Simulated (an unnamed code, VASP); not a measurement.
## WF2: VASP beside the unnamed code

INCAR

```
ALGO = Normal
EDIFF = 1E-6
ENCUT = 600
GGA = PS
GGA_COMPAT = F
ISIF = 2
ISMEAR = 0
ISPIN = 2
LASPH = T
LCHARG = F
LDAU = T
LDAUJ = 0 0
LDAUL = 2 -1
LDAUPRINT = 1
LDAUTYPE = 2
LDAUU = 2 0
LMAXMIX = 4
LORBIT = 11
LREAL = F
LWAVE = F
MAGMOM = 2.5 0 0
NBANDS = 25
NELM = 200
PREC = Accurate
SIGMA = 0.05
```

File KPOINTS:

```
k-points
0
Gamma
  18 18 8
```

Contents of POSCAR:

```
WF2
1.0
    2.7532265928      0.0000000000      0.0000000000
   -1.3766132964      2.3843641717      0.0000000000
    0.0000000000      0.0000000000      6.1617623769
W F
1 2
Direct
    0.0000000000      0.0000000000      0.0000000000
    0.3333333333      0.6666666667      0.2447159061
    0.6666666667      0.3333333333      0.7552840939
```

Input for the unnamed code:

```yaml
crystal:
  lattice:
    - [2.7532265928, 0.0, 0.0]
    - [-1.3766132964, 2.3843641717, 0.0]
    - [0.0, 0.0, 6.1617623769]
  atoms:
    - { symbol: W, position: [0.0, 0.0, 0.0], spin: 2.5 }
    - { symbol: F, position: [0.3333333333, 0.6666666667, 0.2447159061] }
    - { symbol: F, position: [0.6666666667, 0.3333333333, 0.7552840939] }
basis:
  ecutwfc: 420
kpoints:
  mp_grid: { grid: [18, 18, 8] }
hamiltonian:
  xc: pbesol
  hubbard: { sites: [{ species: W, l: d, u_eff: 2.0 }] }
scf:
  occupations: { method: gaussian, width: 0.05 }
output:
  forces: true
  stress: true
  eigenvalues: true
  populations: true
  write_density: true
  write_potential: true
  elf: true
  volumetric_format: npy
magnetization:
  spin_polarized: true
```

Alike in both runs: task single point; functional PBEsol; k mesh 18 × 18 × 8; occupations gaussian, width 0.05 eV; collinear spin; Hubbard terms W d U = 2.0 eV.

|  | VASP | unnamed code |
| --- | --- | --- |
| version | VASP 6.6.1 | unnamed code |
| potentials or method | VASP PAW PBE potentials, release 64 (W_sv, F) | scalar-relativistic, plane waves, PAW |
| plane-wave cutoff (eV) | 600 | 420 |
| valence electrons in the cell | 28 | 28 |

```tsv
	VASP	unnamed code	unnamed code less VASP
gap on the k mesh at the Fermi level (eV)	none	none	-
pressure (GPa)	3.0	0.5	-2.51
traceless stress, the component that is largest in VASP (GPa)	0.16	-0.30	-0.459
rms of the force components (eV/Å)	0.139	0.006	-0.1330
net moment per atom (μB)	0.00	0.00	0.000
```

VASP's potentials were made for PBE, not for PBEsol. The programs project onto different local orbitals, so the same U acts differently, and such runs can settle in different states. Atom by atom the forces differ by 0.133 eV/Å (rms over components). A gap of «none» marks a metal or a gap that the smearing closes. The unnamed code's warnings: filled band counts differ across k points, seeded moment not kept.

Spin-orbit coupling is off throughout.

Run times:

|  | VASP | unnamed code |
| --- | --- | --- |
| wall time | not given | 75 s |
| run on | 1 core | 1 thread |
| processor | Intel Xeon 8259CL | AMD EPYC 9R45 (Zen 5) |
| launch command | `mpirun -np 1 vasp_std > vasp.out` | `dft run input.yaml --threads 1 --pin off --max-ram 2560MiB --backend cpu --events-out ev --progress --plain --runs-dir out` |

Each time is that of a single run on a host shared with other jobs, which can slow it. A run may also have computed things that aren't shown. The unnamed code was a development build. These times show the scale of the cost.
